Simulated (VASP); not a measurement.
# B16As15 (a cell with a defect) in VASP: further runs

B16As15 (a cell with a defect) is run at these levels: PBE; tasks: single point.

Program: VASP 6.6.1. These are calculated values, not measurements. Logs are shortened: lines on timing, memory, paths and dates and some standing lists are left out, and cuts for length are marked.

## Step 1: The cell of the first run

The cell holds a defect, 31 atoms: a = 8.330 Å, b = 8.330 Å, c = 8.330 Å, α = 109.47°, β = 109.47°, γ = 109.47°.

## Step 2: Single point, PBE

INCAR

```
SYSTEM = B16As15
  PREC = Accurate
  ENCUT = 420
  EDIFF = 1E-6
  ISMEAR = -1
  SIGMA = 0.01
  LREAL = Auto
  LASPH = .True.
  NELM = 120
  ALGO = Normal
  ISIF = 2
  LWAVE = .False.
  LCHARG = .False.
  GGA = PE
  NBANDS = 82
  NELECT = 120.0
  GGA_COMPAT = .False.
```

KPOINTS

```
Automatic mesh
0
Gamma
  1 1 1
  0 0 0
```

POSCAR

```
B16As15
1.0
   -4.8093418000      4.8093418000     -4.8093418000
    4.8093418000      4.8093418000      4.8093418000
    4.8093418000     -4.8093418000     -4.8093418000
B As
16 15
Direct
   -0.0087581631     -0.0065916504      0.7133875367
    0.0024339089      0.2501768537      0.4984518879
    0.0026055540      0.4980586949      0.2533347703
    0.0237322496      0.7397904220      0.0223676138
    0.2526329071      0.0020352057      0.5107285159
    0.2872640493      0.2826532313      0.2890474534
    0.2526805227      0.4955877746      0.0001544910
    0.2369687054      0.7473099541      0.7509510969
    0.5106350520      0.0039348420      0.2521994798
    0.4962406706      0.2525680333      0.0051119261
    0.4990690202      0.5096937589      0.7484658296
    0.4967183867      0.7471452746      0.4946372287
    0.7060075248      0.0002132308     -0.0084263090
    0.7487818811      0.2167567920      0.7503734711
    0.7561718737      0.5124691907      0.5026514231
    0.7493326842      0.7475776623      0.2330151498
   -0.2186722308     -0.3837866130     -0.2231023588
    0.0021434326      0.2528232658      0.7509476661
   -0.0011261416      0.4982072599      0.5001380854
    0.0062320378      0.7540089997      0.2591936801
    0.2515463758      0.0005813685      0.7622644953
    0.2517362147      0.2468700603      0.5039429720
    0.2465322802      0.4925941217      0.2457649194
    0.2606814097      0.7532914379      0.0065616048
    0.5035062178      0.0034109657      0.5029609249
    0.5068288139      0.2527274106      0.2582936609
    0.4989150490      0.4979876872     -0.0055379720
    0.4829192011      0.7510436251      0.7398184924
    0.7607905930      0.0017491999      0.2497168116
    0.7490858728      0.2593501464      0.0046277642
    0.7402574298      0.7491689403      0.4798050536
```

Potentials or basis: VASP PAW PBE potentials, release 64 (B, As).

Launch:

```bash
$ cat potpaw_PBE.64/B/POTCAR potpaw_PBE.64/As/POTCAR > POTCAR
$ mpirun -np 1 vasp_gam > vasp.out
```

OUTCAR:

```text
SYSTEM = B16As15
   PREC = Accurate
   ENCUT = 420
   EDIFF = 1E-6
   ISMEAR = -1
   LREAL = Auto
   LASPH = .True.
   NELM = 120
   ISIF = 2
   GGA = PE
   NELECT = 120.0

 ion  position               nearest neighbor table
   1  0.991  0.993  0.713-  31 2.03  18 2.04  21 2.04
   2  0.002  0.250  0.498-  29 2.05  22 2.07  19 2.07  18 2.10
   3  0.003  0.498  0.253-  30 2.06  19 2.07  23 2.07  20 2.11
   4  0.024  0.740  0.022-  17 1.94  24 1.99  20 1.99
   5  0.253  0.002  0.511-  22 2.06  20 2.07  21 2.10  25 2.11
   6  0.287  0.283  0.289-  22 2.01  23 2.01  26 2.01
   7  0.253  0.496  0.000-  27 2.06  18 2.06  23 2.07  24 2.11
   8  0.237  0.747  0.751-  21 2.04  19 2.05  24 2.05  28 2.07
   9  0.511  0.004  0.252-  26 2.07  24 2.07  29 2.10  25 2.11
  10  0.496  0.253  0.005-  21 2.05  27 2.07  26 2.08  30 2.09
  11  0.499  0.510  0.748-  28 2.08  27 2.08  22 2.10  17 2.11
  12  0.497  0.747  0.495-  31 2.07  28 2.07  23 2.09  25 2.09
  13  0.706  0.000  0.992-  28 2.02  30 2.03  29 2.04
  14  0.749  0.217  0.750-  25 1.98  30 2.03  18 2.03
  15  0.756  0.512  0.503-  17 2.06  19 2.07  31 2.09  26 2.09
  16  0.749  0.748  0.233-  29 2.04  27 2.05  20 2.06  31 2.08
  17  0.781  0.616  0.777-   4 1.94  15 2.06  11 2.11
  18  0.002  0.253  0.751-  14 2.03   1 2.04   7 2.06   2 2.10
  19  0.999  0.498  0.500-   8 2.05   3 2.07  15 2.07   2 2.07
  20  0.006  0.754  0.259-   4 1.99  16 2.06   5 2.07   3 2.11
  21  0.252  0.001  0.762-   8 2.04   1 2.04  10 2.05   5 2.10
  22  0.252  0.247  0.504-   6 2.01   5 2.06   2 2.07  11 2.10
  23  0.247  0.493  0.246-   6 2.01   3 2.07   7 2.07  12 2.09
  24  0.261  0.753  0.007-   4 1.99   8 2.05   9 2.07   7 2.11
  25  0.504  0.003  0.503-  14 1.98  12 2.09   5 2.11   9 2.11
  26  0.507  0.253  0.258-   6 2.01   9 2.07  10 2.08  15 2.09
  27  0.499  0.498  0.994-  16 2.05   7 2.06  10 2.07  11 2.08
  28  0.483  0.751  0.740-  13 2.02   8 2.07  12 2.07  11 2.08
  29  0.761  0.002  0.250-  13 2.04  16 2.04   2 2.05   9 2.10
  30  0.749  0.259  0.005-  13 2.03  14 2.03   3 2.06  10 2.09
  31  0.740  0.749  0.480-   1 2.03  12 2.07  16 2.08  15 2.09

  LATTYP: Found a body centered cubic cell.
 ALAT       =     9.6186836000

  Lattice vectors:

 A1 = (  -4.8093418000,   4.8093418000,  -4.8093418000)
 A2 = (   4.8093418000,   4.8093418000,   4.8093418000)
 A3 = (   4.8093418000,  -4.8093418000,  -4.8093418000)

Analysis of symmetry for initial positions (statically):
=====================================================================
 Subroutine PRICEL returns:
 Original cell was already a primitive cell.

 Routine SETGRP: Setting up the symmetry group for a
 body centered cubic supercell.

 Subroutine GETGRP returns: Found  1 space group operations
 (whereof  1 operations were pure point group operations)
 out of a pool of 48 trial point group operations.

The static configuration has the point symmetry C_1 .

Analysis of symmetry for dynamics (positions and initial velocities):
=====================================================================
 Subroutine PRICEL returns:
 Original cell was already a primitive cell.

 Routine SETGRP: Setting up the symmetry group for a
 body centered cubic supercell.

 Subroutine GETGRP returns: Found  1 space group operations
 (whereof  1 operations were pure point group operations)
 out of a pool of 48 trial point group operations.

The dynamic configuration has the point symmetry C_1 .

 Subroutine INISYM returns: Found  1 space group operations
 (whereof  1 operations are pure point group operations),
 and found     1 'primitive' translations

----------------------------------------------------------------------------------------

                                     Primitive cell

  volume of cell :     444.9559

  direct lattice vectors                    reciprocal lattice vectors
    -4.809341800  4.809341800 -4.809341800     0.000000000  0.103964330 -0.103964330
     4.809341800  4.809341800  4.809341800     0.103964330  0.103964330  0.000000000
     4.809341800 -4.809341800 -4.809341800     0.103964330  0.000000000 -0.103964330

  length of vectors
     8.330024349  8.330024349  8.330024349     0.147027766  0.147027766  0.147027766

  position of ions in fractional coordinates (direct lattice)
     0.991241837  0.993408350  0.713387537
     0.002433909  0.250176854  0.498451888
     0.002605554  0.498058695  0.253334770
     0.023732250  0.739790422  0.022367614
     0.252632907  0.002035206  0.510728516
     0.287264049  0.282653231  0.289047453
[... 23 lines left out ...]
     0.749085873  0.259350146  0.004627764
     0.740257430  0.749168940  0.479805054

  ion indices of the primitive-cell ions
   primitive index   ion index
                 1           1
                 2           2
                 3           3
                 4           4
                 5           5
                 6           6
[... 23 lines left out ...]
                30          30
                31          31

----------------------------------------------------------------------------------------

 KPOINTS: Automatic mesh

Automatic generation of k-mesh.
 Grid dimensions read from file:
 generate k-points for:    1    1    1

 Generating k-lattice:

  Cartesian coordinates                     Fractional coordinates (reciprocal lattice)
     0.000000000  0.103964330 -0.103964330     1.000000000  0.000000000  0.000000000
     0.103964330  0.103964330  0.000000000     0.000000000  1.000000000  0.000000000
     0.103964330  0.000000000 -0.103964330     0.000000000  0.000000000  1.000000000

  Length of vectors
     0.147027766  0.147027766  0.147027766

  Shift w.r.t. Gamma in fractional coordinates (k-lattice)
     0.000000000  0.000000000  0.000000000

 Subroutine IBZKPT returns following result:
 ===========================================

 Found      1 irreducible k-points:

 Following reciprocal coordinates:
            Coordinates               Weight
  0.000000  0.000000  0.000000      1.000000
   k-points           NKPTS =      1   k-points in BZ     NKDIM =      1   number of bands    NBANDS=     82
   number of dos      NEDOS =    301   number of ions     NIONS =     31
   total plane-waves  NPLWV = 175616
   dimension x,y,z NGX =    56 NGY =   56 NGZ =   56
   dimension x,y,z NGXF=   112 NGYF=  112 NGZF=  112
   ions per type =              16  15
   NGX,Y,Z   is equivalent  to a cutoff of  11.18, 11.18, 11.18 a.u.
   NGXF,Y,Z  is equivalent  to a cutoff of  22.35, 22.35, 22.35 a.u.
 SYSTEM =  B16As15
   PREC   = accura    normal or accurate (medium, high low for compatibility)
   ISTART =      0    job   : 0-new  1-cont  2-samecut
   ICHARG =      2    charge: 1-file 2-atom 10-const
   ISPIN  =      1    spin polarized calculation?
   LNONCOLLINEAR =      F non collinear calculations
   LSORBIT =      F    spin-orbit coupling
   LASPH  =      T    aspherical Exc in radial PAW
   ENCUT  =  420.0 eV  30.87 Ry    5.56 a.u.  13.92 13.92 13.92*2*pi/ulx,y,z
   NELM   =    120;   NELMIN=  2; NELMDL= -5     # of ELM steps
   EDIFF  = 0.1E-05   stopping-criterion for ELM
   LREAL  =      T    real-space projection
   EDIFFG = 0.1E-04   stopping-criterion for IOM
   NSW    =      0    number of steps for IOM
   IBRION =     -1    ionic relax: 0-MD 1-quasi-New 2-CG
   NFREE  =      0    steps in history (QN), initial steepest desc. (CG)
   ISIF   =      2    stress and relaxation
   ISYM   =      2    0-nonsym 1-usesym 2-fastsym
   POTIM  = 0.5000    time-step for ionic-motion
   TEBEG  =    0.0;   TEEND  =   0.0 temperature during run
   PSTRESS=    0.0 pullay stress
   NELECT =     120.0000    total number of electrons
   NUPDOWN=      -1.0000    fix difference up-down
   EMIN   =  10.00;   EMAX   =-10.00  energy-range for DOS
   EFERMI =   0.00;   METHOD = LEGACY
   ISMEAR =    -1;   SIGMA  =   0.01  broadening in eV -4-tet -1-fermi 0-gaus
   EFERMI_NEDOS =   21; number of points for ismear=-14 and -15
   IALGO  =     38    algorithm
   IMIX   =      4    mixing-type and parameters
     AMIX     =   0.40;   BMIX     =  1.00
     AMIX_MAG =   1.60;   BMIX_MAG =  1.00
  volume/ion in A,a.u.               =      14.35        96.86
  Fermi-wavevector in a.u.,A,eV,Ry     =   1.057701  1.998765 15.221267  1.118732
  Thomas-Fermi vector in A             =   2.192984
   LORBIT       =      0    0 simple, 1 ext, 2 COOP (PROOUT), +10 PAW based schemes
   GGA     = PE    functional components
   LHFCALC =     F    Hartree Fock is set to
   AEXX    =    0.0000 exact exchange contribution
   IVDW    =     0    specifies the selected vdW correction
   LEPSILON=     F    determine dielectric tensor
   LRPA    =     F    only Hartree local field effects (RPA)
 non-spin polarized calculation
  energy-cutoff  :      420.00
  volume of cell :      444.96
 maximum number of plane-waves:      4343
 NGX is ok and might be reduce to    54
   NGX = 27   NGY = 27   NGZ = 27

 number of electron     119.9999999 magnetization

 Free energy of the ion-electron system (eV)
  ---------------------------------------------------
  ext. energy  EPLUGINS =         0.00000000
  ---------------------------------------------------
  free energy    TOTEN  =      -184.27026616 eV

  energy without entropy =     -184.27026616  energy(sigma->0) =     -184.27026616

 E-fermi :   5.0256     XC(G=0): -10.1475

 val. band max:        4.8274655583   @ k =   0.0000   0.0000   0.0000
 cond. band min:       5.2239092108   @ k =   0.0000   0.0000   0.0000
 fundamental gap:      0.3964436525
 Fermi energy:         5.0256042845

 k-point     1 :       0.0000    0.0000    0.0000
  band No.  band energies     occupation
      1      -9.6983      2.00000
      2      -7.7027      2.00000
      3      -7.5959      2.00000
      4      -7.4272      2.00000
      5      -7.4162      2.00000
      6      -7.3740      2.00000
[... 64 lines left out ...]
     71       8.1137      0.00000
     72       8.6189      0.00000
 [bands above 72 left out]

------------------------ aborting loop because EDIFF is reached ----------------------------------------

  FORCE on cell =-STRESS in cart. coord.  units (eV):
  Direction    XX          YY          ZZ          XY          YZ          ZX
  --------------------------------------------------------------------------------------
  -------------------------------------------------------------------------------------
  Total      -21.7448990    -22.9069312    -19.1362722      0.4037877     -1.6197470     -0.3043645
  in kB      -78.2980699    -82.4822638    -68.9050417      1.4539408     -5.8323132     -1.0959424
  external PRESSURE =     -76.5617918 kB  Pullay stress =       0.0000000 kB

 VOLUME and BASIS-vectors are now :
 -----------------------------------------------------------------------------
  energy-cutoff  :      420.00
  volume of cell :      444.96
      direct lattice vectors                 reciprocal lattice vectors
    -4.809341800  4.809341800 -4.809341800     0.000000000  0.103964330 -0.103964330
     4.809341800  4.809341800  4.809341800     0.103964330  0.103964330  0.000000000
     4.809341800 -4.809341800 -4.809341800     0.103964330  0.000000000 -0.103964330

 POSITION                                       TOTAL-FORCE (eV/Angst)
 -----------------------------------------------------------------------------------
      3.44134      6.11394     -3.42050         0.058647      0.222780      0.208886
      3.58871     -1.18233     -1.20574        -0.030837      0.111087      0.027621
      3.60118      1.18949      1.16443         0.030867      0.022723      0.053131
      3.55134      3.56447      3.33619        -0.015189     -0.042122      0.083240
      1.25106     -1.23148     -3.66148         0.078298     -0.028208      0.026833
      1.36795      1.35080     -1.41230        -0.062844     -0.018606      0.003650
[... 23 lines left out ...]
     -2.33305      4.82766     -2.37756         0.015059      0.014593      0.032286
      2.35041      4.85561     -2.26469         0.071471     -0.040625     -0.071708
 -----------------------------------------------------------------------------------
    total drift:                               -0.007884      0.000476      0.022176

  FREE ENERGIE OF THE ION-ELECTRON SYSTEM (eV)
  ---------------------------------------------------
  free  energy   TOTEN  =      -184.2702661639 eV

  energy  without entropy=     -184.2702661618  energy(sigma->0) =     -184.27026616
```

Run time: 2.6 min. Hardware: 1 thread of Intel Xeon 8259CL, shared host; peak memory 0.38 GiB.

Results:

| Item | Value |
| --- | --- |
| Free energy | -184.2703 eV |
| Largest force | 1.327 eV/Å |

Forces on the atoms (eV/Å):
```
B    0.059  0.223  0.209
B   -0.031  0.111  0.028
B    0.031  0.023  0.053
B   -0.015 -0.042  0.083
B    0.078 -0.028  0.027
B   -0.063 -0.019  0.004
B    0.071  0.012  0.020
B   -0.031  0.042 -0.021
B   -0.006  0.020 -0.003
B    0.040  0.022  0.042
B   -0.146  0.344 -0.311
B    0.039 -0.026  0.038
B    0.004  0.018 -0.037
B    0.080  0.119  0.085
B    0.021 -0.124 -0.002
B    0.039 -0.023 -0.077
As  -0.663 -1.131 -0.207
As   0.043  0.180  0.100
As   0.016  0.041  0.031
As   0.048  0.049  0.016
As   0.063 -0.030 -0.056
As   0.083  0.121 -0.076
As   0.011 -0.014  0.034
As   0.053  0.047  0.055
As   0.045  0.008  0.017
As  -0.065  0.032  0.021
As   0.101  0.000  0.028
As   0.004  0.046  0.010
As   0.003  0.006 -0.071
As   0.015  0.015  0.032
As   0.071 -0.041 -0.072
```

Caveat: the k points lie up to 0.92 Å⁻¹ apart; the cell carries a net charge on a neutralising background, which shifts energy and pressure; the cell is charged against a uniform background, so pressure and absolute levels hang on convention.

(Part 1 of 2 ends here.)
